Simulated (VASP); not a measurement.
# Be3Cd2O3 (P-6m2) in VASP: relaxation of cell and atoms with PBE

Aim: the relaxation of cell and atoms of Be3Cd2O3 with PBE.

All numbers are computed with VASP 6.6.1; they aren't measurements. Logs are shortened: lines on timing, memory, paths and dates and some standing lists are left out, and cuts for length are marked.

## 1. The cell of the first run

The structure is hexagonal, space group P-6m2 (No. 187). Conventional cell: a = 2.750 Å, b = 2.750 Å, c = 17.473 Å, α = 90.00°, β = 90.00°, γ = 120.00°. Within 2.1 Å of Be (site symmetry 3m) lie 3 O at 1.59 Å. Within 2.1 Å of Be (site symmetry -6m2) lie 3 O at 1.59 Å. Cd (site symmetry 3m) has 7 Cd at 2.75 to 3.46 Å within 3.6 Å. Within 2.1 Å of O (site symmetry 3m) lie 3 Be at 1.59 Å. Within 2.1 Å of O (site symmetry -6m2) lie 3 Be at 1.59 Å.

## 2. Relaxation of cell and atoms, PBE

The input, INCAR:

```
SYSTEM = Be3Cd2O3
  ALGO = Normal
  EDIFF = 1E-7
  EDIFFG = -0.01
  ENCUT = 600
  GGA = PE
  GGA_COMPAT = .FALSE.
  IBRION = 2
  ISIF = 3
  ISMEAR = 0
  LASPH = .TRUE.
  LCHARG = .FALSE.
  LREAL = .FALSE.
  LWAVE = .FALSE.
  NELM = 120
  NELMIN = 4
  NSW = 100
  PREC = Accurate
  SIGMA = 0.1
```

The input, KPOINTS:

```
k-points
0
G
  12 12 2
  0 0 0
```

The input, POSCAR:

```
Be3Cd2O3
1.0
    2.7500259105      0.0000000000      0.0000000000
   -1.3750129552      2.3815922996      0.0000000000
    0.0000000000      0.0000000000     17.4732283693
Be Cd O
3 2 3
Direct
    0.3333333333      0.6666666667      0.8463978971
    0.0000000000      0.0000000000      0.0000000000
    0.3333333333      0.6666666667      0.1536021029
    0.6666666667      0.3333333333      0.5989578509
    0.6666666667      0.3333333333      0.4010421491
    0.0000000000      0.0000000000      0.8450863881
    0.3333333333      0.6666666667      0.0000000000
    0.0000000000      0.0000000000      0.1549136119
```

Potentials or basis: VASP PAW PBE potentials, release 64 (Be, Cd, O).

Launch:

```
$ cat potpaw_PBE.64/Be/POTCAR potpaw_PBE.64/Cd/POTCAR potpaw_PBE.64/O/POTCAR > POTCAR
$ mpirun -np 1 vasp_std > vasp.out
```

OUTCAR:

```text
SYSTEM = Be3Cd2O3
   EDIFF = 1E-7
   EDIFFG = -0.01
   ENCUT = 600
   GGA = PE
   IBRION = 2
   ISIF = 3
   ISMEAR = 0
   LASPH = .TRUE.
   LREAL = .FALSE.
   NELM = 120
   NELMIN = 4
   NSW = 100
   PREC = Accurate

 ion  position               nearest neighbor table
   1  0.333  0.667  0.846-   6 1.59   6 1.59   6 1.59
   2  0.000  0.000  0.000-   7 1.59   7 1.59   7 1.59
   3  0.333  0.667  0.154-   8 1.59   8 1.59   8 1.59
   4  0.667  0.333  0.599-   5 3.46
   5  0.667  0.333  0.401-   4 3.46
   6  0.000  0.000  0.845-   1 1.59   1 1.59   1 1.59
   7  0.333  0.667  0.000-   2 1.59   2 1.59   2 1.59
   8  0.000  0.000  0.155-   3 1.59   3 1.59   3 1.59

  LATTYP: Found a hexagonal cell.
 ALAT       =     2.7500259105
 C/A-ratio  =     6.3538413593

  Lattice vectors:

 A1 = (   2.7500259105,   0.0000000000,   0.0000000000)
 A2 = (  -1.3750129552,   2.3815922996,   0.0000000000)
 A3 = (   0.0000000000,   0.0000000000,  17.4732283693)

Analysis of symmetry for initial positions (statically):
=====================================================================
 Subroutine PRICEL returns:
 Original cell was already a primitive cell.

 Routine SETGRP: Setting up the symmetry group for a
 hexagonal supercell.

 Subroutine GETGRP returns: Found 12 space group operations
 (whereof 12 operations were pure point group operations)
 out of a pool of 24 trial point group operations.

The static configuration has the point symmetry D_3h.

Analysis of symmetry for dynamics (positions and initial velocities):
=====================================================================
 Subroutine PRICEL returns:
 Original cell was already a primitive cell.

 Routine SETGRP: Setting up the symmetry group for a
 hexagonal supercell.

 Subroutine GETGRP returns: Found 12 space group operations
 (whereof 12 operations were pure point group operations)
 out of a pool of 24 trial point group operations.

The dynamic configuration has the point symmetry D_3h.

 Subroutine INISYM returns: Found 12 space group operations
 (whereof 12 operations are pure point group operations),
 and found     1 'primitive' translations

----------------------------------------------------------------------------------------

                                     Primitive cell

  volume of cell :     114.4399

  direct lattice vectors                    reciprocal lattice vectors
     2.750025910  0.000000000  0.000000000     0.363632937  0.209943574  0.000000000
    -1.375012955  2.381592300  0.000000000     0.000000000  0.419887149  0.000000000
     0.000000000  0.000000000 17.473228369     0.000000000  0.000000000  0.057230409

  length of vectors
     2.750025910  2.750025911 17.473228369     0.419887149  0.419887149  0.057230409

  position of ions in fractional coordinates (direct lattice)
     0.333333333  0.666666667  0.846397897
     0.000000000  0.000000000  0.000000000
     0.333333333  0.666666667  0.153602103
     0.666666667  0.333333333  0.598957851
     0.666666667  0.333333333  0.401042149
     0.000000000  0.000000000  0.845086388
     0.333333333  0.666666667  0.000000000
     0.000000000  0.000000000  0.154913612

  ion indices of the primitive-cell ions
   primitive index   ion index
                 1           1
                 2           2
                 3           3
                 4           4
                 5           5
                 6           6
                 7           7
                 8           8

----------------------------------------------------------------------------------------

 KPOINTS: k-points

Automatic generation of k-mesh.
 Grid dimensions read from file:
 generate k-points for:   12   12    2

 Generating k-lattice:

  Cartesian coordinates                     Fractional coordinates (reciprocal lattice)
     0.030302745  0.017495298  0.000000000     0.083333333 -0.000000000  0.000000000
     0.000000000  0.034990596  0.000000000     0.000000000  0.083333333  0.000000000
     0.000000000  0.000000000  0.028615204     0.000000000  0.000000000  0.500000000

  Length of vectors
     0.034990596  0.034990596  0.028615204

  Shift w.r.t. Gamma in fractional coordinates (k-lattice)
     0.000000000  0.000000000  0.000000000

 Subroutine IBZKPT returns following result:
 ===========================================

 Found     38 irreducible k-points:

 Following reciprocal coordinates:
            Coordinates               Weight
  0.000000  0.000000  0.000000      1.000000
  0.083333 -0.000000  0.000000      6.000000
  0.166667 -0.000000  0.000000      6.000000
  0.250000 -0.000000  0.000000      6.000000
  0.333333  0.000000  0.000000      6.000000
  0.416667 -0.000000  0.000000      6.000000
[... 16 lines left out ...]
  0.250000 -0.000000  0.500000      6.000000
  0.333333  0.000000  0.500000      6.000000
 [... further k-points ...]
   k-points           NKPTS =     38   k-points in BZ     NKDIM =     38   number of bands    NBANDS=     29
   number of dos      NEDOS =    301   number of ions     NIONS =      8
   total plane-waves  NPLWV =  80640
   dimension x,y,z NGX =    24 NGY =   24 NGZ =  140
   dimension x,y,z NGXF=    48 NGYF=   48 NGZF=  280
   ions per type =               3   2   3
   NGX,Y,Z   is equivalent  to a cutoff of  14.51, 14.51, 13.32 a.u.
   NGXF,Y,Z  is equivalent  to a cutoff of  29.02, 29.02, 26.64 a.u.
 SYSTEM =  Be3Cd2O3
   PREC   = accura    normal or accurate (medium, high low for compatibility)
   ISTART =      0    job   : 0-new  1-cont  2-samecut
   ICHARG =      2    charge: 1-file 2-atom 10-const
   ISPIN  =      1    spin polarized calculation?
   LNONCOLLINEAR =      F non collinear calculations
   LSORBIT =      F    spin-orbit coupling
   LASPH  =      T    aspherical Exc in radial PAW
   ENCUT  =  600.0 eV  44.10 Ry    6.64 a.u.   5.49  5.49 34.90*2*pi/ulx,y,z
   NELM   =    120;   NELMIN=  4; NELMDL= -5     # of ELM steps
   EDIFF  = 0.1E-06   stopping-criterion for ELM
   LREAL  =      F    real-space projection
   EDIFFG = -.1E-01   stopping-criterion for IOM
   NSW    =    100    number of steps for IOM
   IBRION =      2    ionic relax: 0-MD 1-quasi-New 2-CG
   NFREE  =      1    steps in history (QN), initial steepest desc. (CG)
   ISIF   =      3    stress and relaxation
   ISYM   =      2    0-nonsym 1-usesym 2-fastsym
   POTIM  = 0.5000    time-step for ionic-motion
   TEBEG  =    0.0;   TEEND  =   0.0 temperature during run
   PSTRESS=    0.0 pullay stress
   NELECT =      48.0000    total number of electrons
   NUPDOWN=      -1.0000    fix difference up-down
   EMIN   =  10.00;   EMAX   =-10.00  energy-range for DOS
   EFERMI =   0.00;   METHOD = LEGACY
   ISMEAR =     0;   SIGMA  =   0.10  broadening in eV -4-tet -1-fermi 0-gaus
   EFERMI_NEDOS =   21; number of points for ismear=-14 and -15
   IALGO  =     38    algorithm
   IMIX   =      4    mixing-type and parameters
     AMIX     =   0.40;   BMIX     =  1.00
     AMIX_MAG =   1.60;   BMIX_MAG =  1.00
  volume/ion in A,a.u.               =      14.30        96.53
  Fermi-wavevector in a.u.,A,eV,Ry     =   1.225451  2.315768 20.432296  1.501731
  Thomas-Fermi vector in A             =   2.360489
   LORBIT       =      0    0 simple, 1 ext, 2 COOP (PROOUT), +10 PAW based schemes
   GGA     = PE    functional components
   LHFCALC =     F    Hartree Fock is set to
   AEXX    =    0.0000 exact exchange contribution
   IVDW    =     0    specifies the selected vdW correction
   LEPSILON=     F    determine dielectric tensor
   LRPA    =     F    only Hartree local field effects (RPA)
 conjugate gradient relaxation of ions
 non-spin polarized calculation
 Gauss-broadening in eV      SIGMA  =   0.10
  energy-cutoff  :      600.00
  volume of cell :      114.44
 maximum number of plane-waves:      3898
 NGX is ok and might be reduce to    24

--------------------------------------- Ionic step        1  -------------------------------------------

 number of electron      47.9999997 magnetization

 Free energy of the ion-electron system (eV)
  ---------------------------------------------------
  ext. energy  EPLUGINS =         0.00000000
  ---------------------------------------------------
  free energy    TOTEN  =       -42.87510801 eV

  energy without entropy =      -42.87061157  energy(sigma->0) =      -42.87285979

------------------------ aborting loop because EDIFF is reached ----------------------------------------

  FORCE on cell =-STRESS in cart. coord.  units (eV):
  Direction    XX          YY          ZZ          XY          YZ          ZX
  --------------------------------------------------------------------------------------
  -------------------------------------------------------------------------------------
  Total        0.2020945      0.2020945     -0.1280805      0.0000000      0.0000000      0.0000000
  in kB        2.8293573      2.8293573     -1.7931487      0.0000000      0.0000000      0.0000000
  external PRESSURE =       1.2885220 kB  Pullay stress =       0.0000000 kB
[... 107 lines left out ...]
  FREE ENERGIE OF THE ION-ELECTRON SYSTEM (eV)
  ---------------------------------------------------
  free  energy   TOTEN  =       -42.8753150587 eV

  energy  without entropy=      -42.8708174520  energy(sigma->0) =      -42.87306626

[... ionic steps 4 to 18 ...]

--------------------------------------- Ionic step       19  -------------------------------------------

 number of electron      48.0000002 magnetization

------------------------ aborting loop because EDIFF is reached ----------------------------------------
[... 79 lines left out ...]
--------------------------------------- Ionic step       21  -------------------------------------------

 number of electron      48.0000003 magnetization

 Free energy of the ion-electron system (eV)
  ---------------------------------------------------
  ext. energy  EPLUGINS =         0.00000000
  ---------------------------------------------------
  free energy    TOTEN  =       -42.87809427 eV

  energy without entropy =      -42.87369799  energy(sigma->0) =      -42.87589613

 E-fermi :   2.7512     XC(G=0):  -9.5096

 val. band max:        2.5605077565   @ k =   0.4167   0.1667   0.0000
 cond. band min:       2.8095050650   @ k =   0.3333   0.2500   0.5000
 fundamental gap:      0.2489973085
 Fermi energy:         2.7512124007

 k-point     1 :       0.0000    0.0000    0.0000
  band No.  band energies     occupation
      1     -17.7426      2.00000
      2     -17.2954      2.00000
      3     -17.0753      2.00000
      4      -7.7148      2.00000
      5      -7.6804      2.00000
      6      -6.7457      2.00000
[... 757 lines left out ...]
     28       8.2720      0.00000
     29       8.6062      0.00000

 [... further k-points ...]

------------------------ aborting loop because EDIFF is reached ----------------------------------------

  FORCE on cell =-STRESS in cart. coord.  units (eV):
  Direction    XX          YY          ZZ          XY          YZ          ZX
  --------------------------------------------------------------------------------------
  -------------------------------------------------------------------------------------
  Total        0.0792191      0.0792191      0.0490680      0.0000000     -0.0000000      0.0000000
  in kB        1.1501668      1.1501668      0.7124084      0.0000000     -0.0000000      0.0000000
  external PRESSURE =       1.0042473 kB  Pullay stress =       0.0000000 kB
[... 23 lines left out ...]
  FREE ENERGIE OF THE ION-ELECTRON SYSTEM (eV)
  ---------------------------------------------------
  free  energy   TOTEN  =       -42.8780942701 eV

  energy  without entropy=      -42.8736979894  energy(sigma->0) =      -42.87589613

 reached required accuracy - stopping structural energy minimisation
```

It took 34 min on 1 thread of Oxide Virtual Turin-like, shared host; peak memory 0.34 GiB.

What came out:

* Free energy: -42.8781 eV
* Relaxed volume: 13.79 Å³/atom
* Relaxed cell: a = 2.755 Å, b = 2.755 Å, c = 16.789 Å, α = 90.00°, β = 90.00°, γ = 120.00°
* Space group after relaxing (to 0.1 Å): P-6m2 (No. 187)
* Energy gained by relaxing: 0.4 meV/atom
* Ionic steps: 21
* Pressure after relaxing: 0.1 GPa
* Largest force after relaxing: 0.006 eV/Å
* Band gap on the k mesh: zero (bands 24 and 25 overlap by 4.47 eV)

Forces on the atoms (eV/Å):
```
Be   0.000  0.000 -0.003
Be   0.000  0.000  0.000
Be   0.000  0.000  0.003
Cd   0.000  0.000  0.006
Cd   0.000  0.000 -0.006
O    0.000  0.000 -0.005
O    0.000  0.000  0.000
O    0.000  0.000  0.005
```

The path:
```tsv
step	energy change (eV)	largest force (eV/Å)	pressure (GPa)	volume (Å³)
1	0.0000	0.0034	0.13	114.44
2	-0.0002	0.0045	-0.23	114.63
3	-0.0002	0.0037	-0.09	114.57
4	-0.0003	0.0058	-0.08	114.48
5	-0.0006	0.0107	-0.05	114.18
6	-0.0011	0.0206	0.02	113.59
7	-0.0011	0.0412	0.18	112.40
8	-0.0012	0.0315	0.11	112.96
9	-0.0013	0.0325	0.06	112.90
10	-0.0014	0.0348	-0.07	112.74
11	-0.0015	0.0344	-0.04	112.65
12	-0.0017	0.0331	0.03	112.37
13	-0.0017	0.0582	0.19	111.80
14	-0.0017	0.0371	0.10	112.13
15	-0.0018	0.0366	0.09	112.07
16	-0.0020	0.0353	0.07	111.91
17	-0.0024	0.0327	0.03	111.59
18	-0.0029	0.0271	-0.04	110.95
19	-0.0024	0.0150	-0.16	109.65
20	-0.0029	0.0236	-0.07	110.56
21	-0.0030	0.0062	0.10	110.35
```

Final structure:
```cif
data_structure
_symmetry_space_group_name_H-M 'P 1'
_symmetry_Int_Tables_number 1
_cell_length_a 2.7549
_cell_length_b 2.7549
_cell_length_c 16.7890
_cell_angle_alpha 90.000
_cell_angle_beta 90.000
_cell_angle_gamma 120.000
_cell_volume 110.35
loop_
_atom_site_label
_atom_site_type_symbol
_atom_site_fract_x
_atom_site_fract_y
_atom_site_fract_z
_atom_site_occupancy
Be1 Be 0.33333 0.66667 0.84660 1
Be2 Be 0.00000 0.00000 0.00000 1
Be3 Be 0.33333 0.66667 0.15340 1
Cd1 Cd 0.66667 0.33333 0.60245 1
Cd2 Cd 0.66667 0.33333 0.39755 1
O1 O 0.00000 0.00000 0.84490 1
O2 O 0.33333 0.66667 0.00000 1
O3 O 0.00000 0.00000 0.15510 1
```

The gap in the log of VASP goes by the Fermi energy; the results here count the filled bands.